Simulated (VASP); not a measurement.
# C (Fmmm) in VASP: further runs

Runs on C. Level: PBE+D3(BJ). Tasks: single point.

Everything below comes from runs of VASP 6.6.1. Logs are shortened: lines on timing, memory, paths and dates and some standing lists are left out, and cuts for length are marked.

### 1 The cell of the first run

The structure is orthorhombic, space group Fmmm (No. 69). Conventional cell: a = 2.484 Å, b = 4.710 Å, c = 6.846 Å, α = 90.00°, β = 90.00°, γ = 90.00°. Within 2.0 Å of C (site symmetry m2m) lie 3 C at 1.47 to 1.57 Å.

### 2 Single point, PBE+D3(BJ) (10.01 Å³/atom)

The input, INCAR:

```
PREC = Accurate
ENCUT = 520
EDIFF = 1E-7
ISMEAR = 0
SIGMA = 0.03
LREAL = F
LASPH = T
NELM = 100
ALGO = Normal
ISIF = 2
LWAVE = F
LCHARG = F
GGA = PE
IVDW = 12
NBANDS = 11
```

The input, KPOINTS:

```
Automatic mesh
0
Gamma
  18 18 18
```

The input, POSCAR:

```
C
1.0
    0.0000000000      2.3549095725      3.4232165661
    1.2419732178      0.0000000000      3.4232165661
    1.2419732178      2.3549095725      0.0000000000
C
2
Direct
    0.1666966007      0.8333033993      0.1666966007
    0.8333033993      0.1666966007      0.8333033993
```

Potentials or basis: VASP PAW PBE potentials, release 64 (C).

Command:

```sh
cat potpaw_PBE.64/C/POTCAR > POTCAR
mpirun -np 1 vasp_std > vasp.out
```

OUTCAR:

```text
PREC = Accurate
   ENCUT = 520
   EDIFF = 1E-7
   ISMEAR = 0
   LREAL = F
   LASPH = T
   NELM = 100
   ISIF = 2
   GGA = PE
   IVDW = 12
 IVDW          = 12

 ion  position               nearest neighbor table
   1  0.167  0.833  0.167-   2 1.47   2 1.47   2 1.57
   2  0.833  0.167  0.833-   1 1.47   1 1.47   1 1.57

  LATTYP: Found a face centered orthorhombic cell.
 ALAT       =     2.4839464356
 B/A-ratio  =     1.8961033449
 C/A-ratio  =     2.7562724518

  Lattice vectors:

 A1 = (   0.0000000000,   2.3549095725,   3.4232165661)
 A2 = (   1.2419732178,   0.0000000000,   3.4232165661)
 A3 = (   1.2419732178,   2.3549095725,   0.0000000000)

Analysis of symmetry for initial positions (statically):
=====================================================================
 Subroutine PRICEL returns:
 Original cell was already a primitive cell.

 Routine SETGRP: Setting up the symmetry group for a
 face centered orthorhombic supercell.

 Subroutine GETGRP returns: Found  8 space group operations
 (whereof  8 operations were pure point group operations)
 out of a pool of  8 trial point group operations.

The static configuration has the point symmetry D_2h.

Analysis of symmetry for dynamics (positions and initial velocities):
=====================================================================
 Subroutine PRICEL returns:
 Original cell was already a primitive cell.

 Routine SETGRP: Setting up the symmetry group for a
 face centered orthorhombic supercell.

 Subroutine GETGRP returns: Found  8 space group operations
 (whereof  8 operations were pure point group operations)
 out of a pool of  8 trial point group operations.

The dynamic configuration has the point symmetry D_2h.

 Subroutine INISYM returns: Found  8 space group operations
 (whereof  8 operations are pure point group operations),
 and found     1 'primitive' translations

----------------------------------------------------------------------------------------

                                     Primitive cell

  volume of cell :      20.0240

  direct lattice vectors                    reciprocal lattice vectors
     0.000000000  2.354909572  3.423216566    -0.402585171  0.212322378  0.146061457
     1.241973218  0.000000000  3.423216566     0.402585171 -0.212322378  0.146061457
     1.241973218  2.354909572  0.000000000     0.402585171  0.212322378 -0.146061457

  length of vectors
     4.154998286  3.641553121  2.662347943     0.478005817  0.478005817  0.478005817

  position of ions in fractional coordinates (direct lattice)
     0.166696601  0.833303399  0.166696601
     0.833303399  0.166696601  0.833303399

  ion indices of the primitive-cell ions
   primitive index   ion index
                 1           1
                 2           2

----------------------------------------------------------------------------------------

 KPOINTS: Automatic mesh

Automatic generation of k-mesh.
 Grid dimensions read from file:
 generate k-points for:   18   18   18

 Generating k-lattice:

  Cartesian coordinates                     Fractional coordinates (reciprocal lattice)
    -0.022365843  0.011795688  0.008114525     0.055555556 -0.000000000 -0.000000000
     0.022365843 -0.011795688  0.008114525     0.000000000  0.055555556  0.000000000
     0.022365843  0.011795688 -0.008114525     0.000000000  0.000000000  0.055555556

  Length of vectors
     0.026555879  0.026555879  0.026555879

  Shift w.r.t. Gamma in fractional coordinates (k-lattice)
     0.000000000  0.000000000  0.000000000

 Subroutine IBZKPT returns following result:
 ===========================================

 Found    865 irreducible k-points:

 Following reciprocal coordinates:
            Coordinates               Weight
  0.000000  0.000000  0.000000      1.000000
  0.055556  0.000000  0.000000      8.000000
  0.111111  0.000000  0.000000      8.000000
  0.166667  0.000000  0.000000      8.000000
  0.222222  0.000000  0.000000      8.000000
  0.277778  0.000000  0.000000      8.000000
[... 16 lines left out ...]
 -0.277778  0.055556  0.000000      8.000000
 -0.222222  0.055556  0.000000      8.000000
 [... further k-points ...]
   k-points           NKPTS =    865   k-points in BZ     NKDIM =    865   number of bands    NBANDS=     11
   number of dos      NEDOS =    301   number of ions     NIONS =      2
   total plane-waves  NPLWV =  17920
   dimension x,y,z NGX =    32 NGY =   28 NGZ =   20
   dimension x,y,z NGXF=    64 NGYF=   56 NGZF=   40
   ions per type =               2
   NGX,Y,Z   is equivalent  to a cutoff of  12.80, 12.78, 12.49 a.u.
   NGXF,Y,Z  is equivalent  to a cutoff of  25.61, 25.57, 24.98 a.u.
 SYSTEM =  unknown system
   PREC   = accura    normal or accurate (medium, high low for compatibility)
   ISTART =      0    job   : 0-new  1-cont  2-samecut
   ICHARG =      2    charge: 1-file 2-atom 10-const
   ISPIN  =      1    spin polarized calculation?
   LNONCOLLINEAR =      F non collinear calculations
   LSORBIT =      F    spin-orbit coupling
   LASPH  =      T    aspherical Exc in radial PAW
   ENCUT  =  520.0 eV  38.22 Ry    6.18 a.u.   7.73  6.77  4.95*2*pi/ulx,y,z
   NELM   =    100;   NELMIN=  2; NELMDL= -5     # of ELM steps
   EDIFF  = 0.1E-06   stopping-criterion for ELM
   LREAL  =      F    real-space projection
   EDIFFG = 0.1E-05   stopping-criterion for IOM
   NSW    =      0    number of steps for IOM
   IBRION =     -1    ionic relax: 0-MD 1-quasi-New 2-CG
   NFREE  =      0    steps in history (QN), initial steepest desc. (CG)
   ISIF   =      2    stress and relaxation
   ISYM   =      2    0-nonsym 1-usesym 2-fastsym
   POTIM  = 0.5000    time-step for ionic-motion
   TEBEG  =    0.0;   TEEND  =   0.0 temperature during run
   PSTRESS=    0.0 pullay stress
   NELECT =       8.0000    total number of electrons
   NUPDOWN=      -1.0000    fix difference up-down
   EMIN   =  10.00;   EMAX   =-10.00  energy-range for DOS
   EFERMI =   0.00;   METHOD = LEGACY
   ISMEAR =     0;   SIGMA  =   0.03  broadening in eV -4-tet -1-fermi 0-gaus
   EFERMI_NEDOS =   21; number of points for ismear=-14 and -15
   IALGO  =     38    algorithm
   IMIX   =      4    mixing-type and parameters
     AMIX     =   0.40;   BMIX     =  1.00
     AMIX_MAG =   1.60;   BMIX_MAG =  1.00
  volume/ion in A,a.u.               =      10.01        67.56
  Fermi-wavevector in a.u.,A,eV,Ry     =   1.205742  2.278523 19.780352  1.453815
  Thomas-Fermi vector in A             =   2.341430
   LORBIT       =      0    0 simple, 1 ext, 2 COOP (PROOUT), +10 PAW based schemes
   GGA     = PE    functional components
   LHFCALC =     F    Hartree Fock is set to
   AEXX    =    0.0000 exact exchange contribution
   IVDW    =    12    specifies the selected vdW correction
   LEPSILON=     F    determine dielectric tensor
   LRPA    =     F    only Hartree local field effects (RPA)
 non-spin polarized calculation
 Gauss-broadening in eV      SIGMA  =   0.03
  energy-cutoff  :      520.00
  volume of cell :       20.02
 maximum number of plane-waves:       561
   NGX = 15   NGY = 13   NGZ =  9

 number of electron       8.0000000 magnetization

 Free energy of the ion-electron system (eV)
  ---------------------------------------------------
  ext. energy  EPLUGINS =         0.00000000
  ---------------------------------------------------
  free energy    TOTEN  =       -17.91394679 eV

  energy without entropy =      -17.91394639  energy(sigma->0) =      -17.91394659

 E-fermi :   3.8452     XC(G=0):  -9.8643

 val. band max:        3.7893741839   @ k =   0.5000  -0.1667   0.3333
 cond. band min:       3.9110900937   @ k =  -0.1667   0.1667   0.2778
 fundamental gap:      0.1217159098
 Fermi energy:         3.8451525810

 k-point     1 :       0.0000    0.0000    0.0000
  band No.  band energies     occupation
      1     -14.8254      2.00000
      2      -1.9963      2.00000
      3       0.3211      2.00000
      4       0.8399      2.00000
      5       8.3280      0.00000
      6       9.1557      0.00000
      7      11.9301      0.00000
      8      13.1960      0.00000
      9      13.9068      0.00000
     10      24.4164      0.00000
     11      27.7817      0.00000

 k-point     2 :       0.0556    0.0000    0.0000
  band No.  band energies     occupation
      1     -14.7532      2.00000
      2      -1.9370      2.00000
      3       0.1674      2.00000
      4       0.5812      2.00000
      5       8.4456      0.00000
      6       9.3280      0.00000
      7      11.9310      0.00000
      8      12.9899      0.00000
      9      14.1515      0.00000
     10      24.6644      0.00000
     11      27.3658      0.00000

 k-point     3 :       0.1111    0.0000    0.0000
  band No.  band energies     occupation
      1     -14.5372      2.00000
      2      -1.7586      2.00000
      3      -0.3270      2.00000
      4      -0.0454      2.00000
      5       8.7980      0.00000
      6       9.6736      0.00000
      7      12.0594      0.00000
      8      12.4002      0.00000
      9      14.8502      0.00000
     10      25.2972      0.00000
     11      25.7699      0.00000
[... 267 lines left out ...]
 k-point    23 :      -0.2778    0.0556    0.0000
  band No.  band energies     occupation
      1     -12.3139      2.00000
      2      -5.2850      2.00000
      3      -2.1093      2.00000
      4       0.3870      2.00000
      5       7.7285      0.00000
      6       8.9996      0.00000
      7      11.8459      0.00000
      8      16.4742      0.00000
      9      19.4364      0.00000
     10      20.1872      0.00000
     11      23.9435      0.00000

 k-point    24 :      -0.2222    0.0556    0.0000
  band No.  band energies     occupation
      1     -13.0735      2.00000
      2      -3.9159      2.00000
      3      -1.6875      2.00000
      4      -0.2792      2.00000
      5       9.0517      0.00000
      6       9.2882      0.00000
      7      10.7502      0.00000
      8      15.0576      0.00000
      9      18.5678      0.00000
     10      20.7917      0.00000
     11      24.6502      0.00000

 [... further k-points ...]

------------------------ aborting loop because EDIFF is reached ----------------------------------------

 Edisp (eV)   -0.28685

 E8    (eV) :    -0.0812

  FORCE on cell =-STRESS in cart. coord.  units (eV):
  Direction    XX          YY          ZZ          XY          YZ          ZX
  --------------------------------------------------------------------------------------
  -------------------------------------------------------------------------------------
  Total      -2.36429   -10.04615     0.05406     0.00000     0.00000     0.00000
  in kB    -189.17331  -803.82142     4.32558     0.00000     0.00000     0.00000
  external pressure =     -329.56 kB  Pullay stress =        0.00 kB

 VOLUME and BASIS-vectors are now :
 -----------------------------------------------------------------------------
  energy-cutoff  :      520.00
  volume of cell :       20.02
      direct lattice vectors                 reciprocal lattice vectors
     0.000000000  2.354909572  3.423216566    -0.402585171  0.212322378  0.146061457
     1.241973218  0.000000000  3.423216566     0.402585171 -0.212322378  0.146061457
     1.241973218  2.354909572  0.000000000     0.402585171  0.212322378 -0.146061457

 POSITION                                       TOTAL-FORCE (eV/Angst)
 -----------------------------------------------------------------------------------
      1.24197      0.78511      3.42322         0.000000      0.235252      0.000000
      1.24197      3.92471      3.42322         0.000000     -0.235252      0.000000
 -----------------------------------------------------------------------------------
    total drift:                                0.000000     -0.000000      0.000000

  FREE ENERGIE OF THE ION-ELECTRON SYSTEM (eV)
  ---------------------------------------------------
  free  energy   TOTEN  =       -18.2008007561 eV

  energy  without entropy=      -18.2008003577  energy(sigma->0) =      -18.20080056
```

It took 2.5 min on 1 thread of Oxide Virtual Turin-like, shared host; peak memory 0.25 GiB.

Results:

| Property | Result |
| --- | --- |
| Free energy | -18.2008 eV |
| Pressure | -33.0 GPa |
| Largest force | 0.235 eV/Å |
| Dispersion energy per atom | -0.143 eV |

Forces in eV/Å, atoms in the order of the input:
```
C    0.000  0.235  0.000
C    0.000 -0.235  0.000
```

Caveat: the stress differs along the axes, from -80 to 0 GPa.

### 3 Single point, PBE+D3(BJ) (10.01 Å³/atom)

The input, INCAR:

```
SYSTEM = C
ALGO = Normal
EDIFF = 1E-6
ENCUT = 520
GGA = PE
ISIF = 2
ISMEAR = 0
IVDW = 12
LASPH = .TRUE.
LCHARG = .FALSE.
LREAL = .FALSE.
LWAVE = .FALSE.
NBANDS = 11
NELM = 60
PREC = Accurate
SIGMA = 0.03
```

The input, KPOINTS:

```
k-points
0
G
  18 18 18
  0 0 0
```

The input, POSCAR:

```
C
1.0
    0.0000000000      2.5021296810      3.3209824869
    1.2048817905      0.0000000000      3.3209824869
    1.2048817905      2.5021296810      0.0000000000
C
2
Direct
    0.1666966007      0.8333033993      0.1666966007
    0.8333033993      0.1666966007      0.8333033993
```

Potentials or basis: VASP PAW PBE potentials, release 64 (C).

Command:

```sh
cat potpaw_PBE.64/C/POTCAR > POTCAR
mpirun -np 1 vasp_std > vasp.out
```

It took 2.7 min on 1 thread of Oxide Virtual Turin-like, shared host; peak memory 0.25 GiB.

It converged, with:

| Item | Value |
| --- | --- |
| Free energy | -17.4807 eV |
| Pressure | -36.5 GPa |
| Largest force | 1.222 eV/Å |
| Dispersion energy per atom | -0.145 eV |

Forces on the atoms (eV/Å):
```
C    0.000  1.222  0.000
C    0.000 -1.222  0.000
```

Stress tensor (GPa, compression positive):
```
   3.86    0.00    0.00
   0.00 -115.17    0.00
   0.00    0.00    1.89
```

Caveat: the stress differs along the axes, from -115 to 4 GPa; forces of over 1 eV/Å act on the atoms, so gaps and moduli don't describe the material at rest.

### 4 Single point, PBE+D3(BJ) (10.01 Å³/atom)

The input, INCAR:

```
SYSTEM = C
PREC = Accurate
ENCUT = 520
EDIFF = 1E-6
ISMEAR = 0
SIGMA = 0.03
LREAL = .False.
LASPH = .True.
NELM = 60
ALGO = Normal
ISIF = 2
LWAVE = .False.
LCHARG = .True.
GGA = PE
IVDW = 12
LELF = .True.
LVHAR = .True.
NBANDS = 11
```

The input, KPOINTS:

```
regular mesh
0
Gamma
  18 18 18
  0 0 0
```

The input, POSCAR:

```
C
1.0
    0.0000000000      2.0857681350      3.6373783587
    1.3196730085      0.0000000000      3.6373783587
    1.3196730085      2.0857681350      0.0000000000
C
2
Direct
    0.1666966007      0.8333033993      0.1666966007
    0.8333033993      0.1666966007      0.8333033993
```

Command:

```sh
cat potpaw_PBE.64/C/POTCAR > POTCAR
mpirun -np 1 vasp_std > vasp.out
```

Wall time 1.9 min (1 thread of Oxide Virtual Turin-like, shared host); peak memory 0.24 GiB.

Results (log left out):

| Property | Result |
| --- | --- |
| Free energy | -18.4673 eV |
| Pressure | -14.3 GPa |
| Largest force | 0.771 eV/Å |
| Dispersion energy per atom | -0.139 eV |

Forces in eV/Å, atoms in the order of the input:
```
C    0.000  0.771  0.000
C    0.000 -0.771  0.000
```

Stress tensor (GPa, compression positive):
```
-54.58   0.00   0.00
  0.00  13.17   0.00
  0.00   0.00  -1.38
```

Caveat: the stress differs along the axes, from -55 to 13 GPa.

(Part 1 of 2 ends here.)
